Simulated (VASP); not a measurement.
# KYbS2 (P1) in VASP: density of states with PBE+U

Aim: the density of states of KYbS2 with PBE+U.

All numbers are computed with VASP 6.6.1; they aren't measurements. Logs are shortened: lines on timing, memory, paths and dates and some standing lists are left out, and cuts for length are marked.

## (1) The cell of the first run

The typed cell holds 4 atoms: a = 3.965 Å, b = 3.928 Å, c = 7.627 Å, α = 105.76°, β = 90.73°, γ = 120.78°.

## (2) Density of states, PBE+U, collinear spin, ferromagnetic start

The input, POSCAR:

```
KYbS2
1.0
    3.9645060000     -0.0165460000     -0.0320740000
   -1.9965820000      3.3831020000     -0.0354520000
   -0.0486260000     -2.3577250000      7.2537740000
Yb K S
1 1 2
Direct
    0.5119490000      0.0150990000      0.5023190000
    0.9585720000      0.9882530000      0.0066220000
    0.2519460000      0.4533520000      0.7065770000
    0.7190650000      0.5220170000      0.3112650000
```

The input, INCAR.step1:

```
PREC = Accurate
ENCUT = 520
EDIFF = 1E-6
ISMEAR = 1
SIGMA = 0.013
LREAL = False
LASPH = True
NELM = 150
ALGO = Normal
ISIF = 2
LWAVE = False
LCHARG = True
ISPIN = 2
MAGMOM = 1 0 0 0
LMAXMIX = 6
LDAU = True
LDAUTYPE = 2
LDAUL = 3 -1 -1
LDAUU = 3.28 0 0
LDAUJ = 0 0 0
LDAUPRINT = 1
GGA = PE
NBANDS = 34
```

The input, KPOINTS.step1:

```
Automatic mesh
0
Gamma
  5 6 3
  0.5 0 0.5
```

The input, INCAR.step2:

```
PREC = Accurate
ENCUT = 520
EDIFF = 1E-6
ISMEAR = -5
SIGMA = 0.013
LREAL = False
LASPH = True
NELM = 150
ALGO = Normal
ISIF = 2
LWAVE = False
LCHARG = False
ISPIN = 2
MAGMOM = 1 0 0 0
LORBIT = 11
LMAXMIX = 6
LDAU = True
LDAUTYPE = 2
LDAUL = 3 -1 -1
LDAUU = 3.28 0 0
LDAUJ = 0 0 0
LDAUPRINT = 1
GGA = PE
NBANDS = 34
NEDOS = 2001
ICHARG = 11
```

The input, KPOINTS.step2:

```
Automatic mesh
0
Gamma
  8 9 5
```

Potentials or basis: VASP PAW PBE potentials, release 64 (Yb, K_sv, S).

Launch:

```
$ cat potpaw_PBE.64/Yb/POTCAR potpaw_PBE.64/K_sv/POTCAR potpaw_PBE.64/S/POTCAR > POTCAR
$ cp INCAR.step1 INCAR
$ cp KPOINTS.step1 KPOINTS
$ mpirun -np 1 vasp_std > vasp.out
$ cp INCAR.step2 INCAR
$ cp KPOINTS.step2 KPOINTS
$ mpirun -np 1 vasp_std > vasp.out
```

OUTCAR:

```text
PREC = Accurate
   ENCUT = 520
   EDIFF = 1E-6
   ISMEAR = -5
   LREAL = False
   LASPH = True
   NELM = 150
   ISIF = 2
   ISPIN = 2
   LORBIT = 11
   GGA = PE
   ICHARG = 11

 ion  position               nearest neighbor table
   1  0.512  0.015  0.502-   4 2.58   4 2.59   3 2.62   3 2.69   4 2.81   3 2.82
   2  0.959  0.988  0.007-   3 2.95   4 3.10   3 3.18   4 3.19   4 3.20
   3  0.252  0.453  0.707-   1 2.62   1 2.69   1 2.82   2 2.95   2 3.18
   4  0.719  0.522  0.311-   1 2.58   1 2.59   1 2.81   2 3.10   2 3.19   2 3.20

  LATTYP: Found a triclinic cell.
 ALAT       =     3.9646702682
 B/A-ratio  =     0.9908724688
 C/A-ratio  =     1.8932817206
 COS(alpha) =     0.0228507082
 COS(beta)  =     0.2473771693
 COS(gamma) =     0.5117322825

  Lattice vectors:

 A1 = (  -3.9645060000,   0.0165460000,   0.0320740000)
 A2 = (  -1.9965820000,   3.3831020000,  -0.0354520000)
 A3 = (  -1.9192980000,  -1.0088310000,  -7.1862480000)

Analysis of symmetry for initial positions (statically):
=====================================================================
 Subroutine PRICEL returns:
 Original cell was already a primitive cell.

 Routine SETGRP: Setting up the symmetry group for a
 triclinic supercell.

 Subroutine GETGRP returns: Found  1 space group operations
 (whereof  1 operations were pure point group operations)
 out of a pool of  2 trial point group operations.

The static configuration has the point symmetry C_1 .

Analysis of symmetry for dynamics (positions and initial velocities):
=====================================================================
 Subroutine PRICEL returns:
 Original cell was already a primitive cell.

 Routine SETGRP: Setting up the symmetry group for a
 triclinic supercell.

 Subroutine GETGRP returns: Found  1 space group operations
 (whereof  1 operations were pure point group operations)
 out of a pool of  2 trial point group operations.

The dynamic configuration has the point symmetry C_1 .

Analysis of structural, dynamic, and magnetic symmetry:
=====================================================================
 Subroutine PRICEL returns:
 Original cell was already a primitive cell.

 Routine SETGRP: Setting up the symmetry group for a
 triclinic supercell.

 Subroutine GETGRP returns: Found  1 space group operations
 (whereof  1 operations were pure point group operations)
 out of a pool of  2 trial point group operations.

The overall configuration has the point symmetry C_1 .

 Subroutine INISYM returns: Found  1 space group operations
 (whereof  1 operations are pure point group operations),
 and found     1 'primitive' translations
[... 128 lines left out ...]
   U (eV)           for each species LDAUU =   3.3  0.0  0.0
   J (eV)           for each species LDAUJ =   0.0  0.0  0.0
   GGA     = PE    functional components
   LHFCALC =     F    Hartree Fock is set to
   AEXX    =    0.0000 exact exchange contribution
   IVDW    =     0    specifies the selected vdW correction
   LEPSILON=     F    determine dielectric tensor
   LRPA    =     F    only Hartree local field effects (RPA)
 spin polarized calculation
 Fermi weights with tetrahedron method with Bloechl corrections
  energy-cutoff  :      520.00
  volume of cell :       96.56
 maximum number of plane-waves:      2626
 NGX is ok and might be reduce to    30

atom =   1  type =  1  l = 3

 onsite density matrix

spin component  1

  0.6459  0.0469  0.0186  0.3683  0.0522  0.0053  0.0052
  0.0469  0.9940 -0.0025 -0.0492 -0.0055  0.0002 -0.0007
  0.0186 -0.0025  0.9964 -0.0196 -0.0033  0.0006 -0.0002
  0.3683 -0.0492 -0.0196  0.6073 -0.0550 -0.0055 -0.0055
  0.0522 -0.0055 -0.0033 -0.0550  0.9900 -0.0006 -0.0008
  0.0053  0.0002  0.0006 -0.0055 -0.0006  0.9985 -0.0003
  0.0052 -0.0007 -0.0002 -0.0055 -0.0008 -0.0003  0.9980

spin component  2

  1.0017 -0.0013  0.0003 -0.0046 -0.0009  0.0003  0.0000
 -0.0013  1.0019 -0.0004  0.0014  0.0015  0.0001 -0.0000
  0.0003 -0.0004  0.9985 -0.0003 -0.0006  0.0014  0.0000
 -0.0046  0.0014 -0.0003  1.0001  0.0008 -0.0003 -0.0000
 -0.0009  0.0015 -0.0006  0.0008  0.9988 -0.0004  0.0000
  0.0003  0.0001  0.0014 -0.0003 -0.0004  1.0019 -0.0001
  0.0000 -0.0000  0.0000 -0.0000  0.0000 -0.0001  0.9986

 occupancies and eigenvectors

  o =  0.2427  v = -0.6815  0.0904  0.0363  0.7181  0.1013  0.0100  0.0101  0.0000  0.0000  0.0000  0.0000  0.0000  0.0000  0.0000      0.0000  0.0000  0.0000  0.0000  0.0000  0.0000  0.0000  0.0000  0.0000  0.0000  0.0000  0.0000  0.0000  0.0000
  o =  0.9955  v =  0.7233 -0.0300  0.0079  0.6894  0.0063 -0.0224 -0.0120  0.0000  0.0000  0.0000  0.0000  0.0000  0.0000  0.0000      0.0000  0.0000  0.0000  0.0000  0.0000  0.0000  0.0000  0.0000  0.0000  0.0000  0.0000  0.0000  0.0000  0.0000
  o =  0.9962  v =  0.0000  0.0000  0.0000  0.0000  0.0000  0.0000  0.0000 -0.6336  0.0478 -0.0373 -0.7713  0.0028  0.0038  0.0054      0.0000  0.0000  0.0000  0.0000  0.0000  0.0000  0.0000  0.0000  0.0000  0.0000  0.0000  0.0000  0.0000  0.0000
  o =  0.9966  v =  0.0304 -0.1231  0.7552 -0.0633  0.5346 -0.3423 -0.0805  0.0000  0.0000  0.0000  0.0000  0.0000  0.0000  0.0000      0.0000  0.0000  0.0000  0.0000  0.0000  0.0000  0.0000  0.0000  0.0000  0.0000  0.0000  0.0000  0.0000  0.0000
  o =  0.9972  v =  0.0117 -0.4594 -0.3301 -0.0174  0.6718  0.4602  0.1281  0.0000  0.0000  0.0000  0.0000  0.0000  0.0000  0.0000      0.0000  0.0000  0.0000  0.0000  0.0000  0.0000  0.0000  0.0000  0.0000  0.0000  0.0000  0.0000  0.0000  0.0000
  o =  0.9977  v =  0.0000  0.0000  0.0000  0.0000  0.0000  0.0000  0.0000 -0.0004 -0.1144  0.7868 -0.0440  0.5671 -0.2069 -0.0384      0.0000  0.0000  0.0000  0.0000  0.0000  0.0000  0.0000  0.0000  0.0000  0.0000  0.0000  0.0000  0.0000  0.0000
  o =  0.9981  v =  0.0183  0.0497  0.1746 -0.0007 -0.0784  0.0161  0.9800  0.0000  0.0000  0.0000  0.0000  0.0000  0.0000  0.0000      0.0000  0.0000  0.0000  0.0000  0.0000  0.0000  0.0000  0.0000  0.0000  0.0000  0.0000  0.0000  0.0000  0.0000
  o =  0.9983  v =  0.0000  0.0000  0.0000  0.0000  0.0000  0.0000  0.0000 -0.0386  0.3396  0.4983  0.0236 -0.7334 -0.2848 -0.1240      0.0000  0.0000  0.0000  0.0000  0.0000  0.0000  0.0000  0.0000  0.0000  0.0000  0.0000  0.0000  0.0000  0.0000
  o =  0.9986  v =  0.0000  0.0000  0.0000  0.0000  0.0000  0.0000  0.0000 -0.0049  0.0424  0.1035  0.0082 -0.0721 -0.0128  0.9910      0.0000  0.0000  0.0000  0.0000  0.0000  0.0000  0.0000  0.0000  0.0000  0.0000  0.0000  0.0000  0.0000  0.0000
  o =  0.9990  v =  0.0078  0.1453 -0.5373 -0.0210  0.3264 -0.7531  0.1267  0.0000  0.0000  0.0000  0.0000  0.0000  0.0000  0.0000      0.0000  0.0000  0.0000  0.0000  0.0000  0.0000  0.0000  0.0000  0.0000  0.0000  0.0000  0.0000  0.0000  0.0000
  o =  1.0012  v =  0.1050  0.8609  0.0089 -0.0661  0.3740  0.3210 -0.0226  0.0000  0.0000  0.0000  0.0000  0.0000  0.0000  0.0000      0.0000  0.0000  0.0000  0.0000  0.0000  0.0000  0.0000  0.0000  0.0000  0.0000  0.0000  0.0000  0.0000  0.0000
  o =  1.0014  v =  0.0000  0.0000  0.0000  0.0000  0.0000  0.0000  0.0000  0.3853  0.8335 -0.0885 -0.2594  0.2838  0.0350 -0.0013      0.0000  0.0000  0.0000  0.0000  0.0000  0.0000  0.0000  0.0000  0.0000  0.0000  0.0000  0.0000  0.0000  0.0000
  o =  1.0024  v =  0.0000  0.0000  0.0000  0.0000  0.0000  0.0000  0.0000 -0.1026  0.0958  0.3216  0.0788 -0.0843  0.9287 -0.0330      0.0000  0.0000  0.0000  0.0000  0.0000  0.0000  0.0000  0.0000  0.0000  0.0000  0.0000  0.0000  0.0000  0.0000
  o =  1.0069  v =  0.0000  0.0000  0.0000  0.0000  0.0000  0.0000  0.0000 -0.6619  0.4046 -0.0959  0.5736  0.2185 -0.1105 -0.0008      0.0000  0.0000  0.0000  0.0000  0.0000  0.0000  0.0000  0.0000  0.0000  0.0000  0.0000  0.0000  0.0000  0.0000

 number of electron      45.0000002 magnetization      -1.0045335

 Free energy of the ion-electron system (eV)
  ---------------------------------------------------
  ext. energy  EPLUGINS =         0.00000000
  ---------------------------------------------------
  free energy    TOTEN  =       -18.49398274 eV

  energy without entropy =      -18.49398274  energy(sigma->0) =      -18.49398274

 E-fermi :   1.8483     XC(G=0):  -9.3551

 val. band max:        1.9033647484   @ k =  -0.0000   0.0000   0.2000
 cond. band min:       1.8406039412   @ k =   0.3750   0.3333   0.4000
 fundamental gap:     -0.0627608073
 Fermi energy:         1.8483004783

 spin component 1

 k-point     1 :       0.0000    0.0000    0.0000
  band No.  band energies     occupation
      1     -49.6033      1.00000
      2     -27.2681      1.00000
      3     -21.7392      1.00000
      4     -21.6469      1.00000
      5     -21.6157      1.00000
      6     -10.9806      1.00000
[... 1769 lines left out ...]
     33      10.6125      0.00000
     34      11.4544      0.00000

 [... further k-points ...]
[... 5 lines left out ...]
  --------------------------------------------------------------------------------------
  -------------------------------------------------------------------------------------
  Total        4.7315043      4.9870931      4.1838779     -0.1833862      0.7236415     -0.6618897
  in kB       78.5055620     82.7463157     69.4192933     -3.0427612     12.0067267    -10.9821366
  external PRESSURE =      76.8903903 kB  Pullay stress =       0.0000000 kB

 VOLUME and BASIS-vectors are now :
 -----------------------------------------------------------------------------
  energy-cutoff  :      520.00
  volume of cell :       96.56
      direct lattice vectors                 reciprocal lattice vectors
     3.964506000 -0.016546000 -0.032074000     0.253272450  0.150000763  0.050453209
    -1.996582000  3.383102000 -0.035452000     0.002026068  0.297796886  0.096807770
    -0.048626000 -2.357725000  7.253774000     0.001129797  0.002118707  0.138555497

 POSITION                                       TOTAL-FORCE (eV/Angst)
 -----------------------------------------------------------------------------------
      1.97505     -1.14172      3.62675        -0.276518     -0.543766      0.570411
      1.82681      3.31189     -0.01775         0.196914      0.061754      0.051145
      0.05933     -0.13635      5.10120        -0.609710      0.296277      0.059348
      1.79335      1.02026      2.21628         0.689314      0.185735     -0.680904
 -----------------------------------------------------------------------------------
    total drift:                                0.000482     -0.000046      0.001417

  FREE ENERGIE OF THE ION-ELECTRON SYSTEM (eV)
  ---------------------------------------------------
  free  energy   TOTEN  =       -18.4939827386 eV

  energy  without entropy=      -18.4939827386  energy(sigma->0) =      -18.49398274

 total charge

# of ion       s       p       d       f       tot
--------------------------------------------------
    1        2.155   6.087   0.569  13.206  22.017
    2        1.963   5.588   0.040   0.000   7.591
    3        1.323   2.471   0.000   0.000   3.794
    4        1.323   2.488   0.000   0.000   3.811
--------------------------------------------------
tot          6.763  16.635   0.609  13.206  37.213

 magnetization (x)

# of ion       s       p       d       f       tot
--------------------------------------------------
    1       -0.000   0.003   0.002  -0.787  -0.782
    2       -0.000  -0.001  -0.001   0.000  -0.003
    3       -0.002  -0.061   0.000   0.000  -0.063
    4       -0.002  -0.052   0.000   0.000  -0.054
--------------------------------------------------
tot         -0.005  -0.111   0.001  -0.787  -0.901
```

It took 53 min on 1 thread of Intel Xeon 6975P-C, shared host; peak memory 0.97 GiB.

What came out:

| Quantity | Value |
| --- | --- |
| Net moment | -1.00 μB per cell |
| Site moments | Yb -0.78; K -0.00; S -0.06, -0.05 μB |
| Valence electrons inside the program's atomic spheres | Yb 22.02; K 7.59; S 3.79, 3.81 |

Eigenvalues of the final occupation matrices:
| site | spin | trace | eigenvalues |
| --- | --- | --- | --- |
| site 1 f | 1 | 6.23 | 0.24 1.00 1.00 1.00 1.00 1.00 1.00 |
| site 1 f | 2 | 7.00 | 1.00 1.00 1.00 1.00 1.00 1.00 1.01 |

Caveat: the k points lie up to 0.38 Å⁻¹ apart; spin-orbit coupling is left out, which moves the levels of the heavy elements; tetrahedron occupations give inexact forces and stress in metals. The state reached can hang on the start; a lower one may exist.
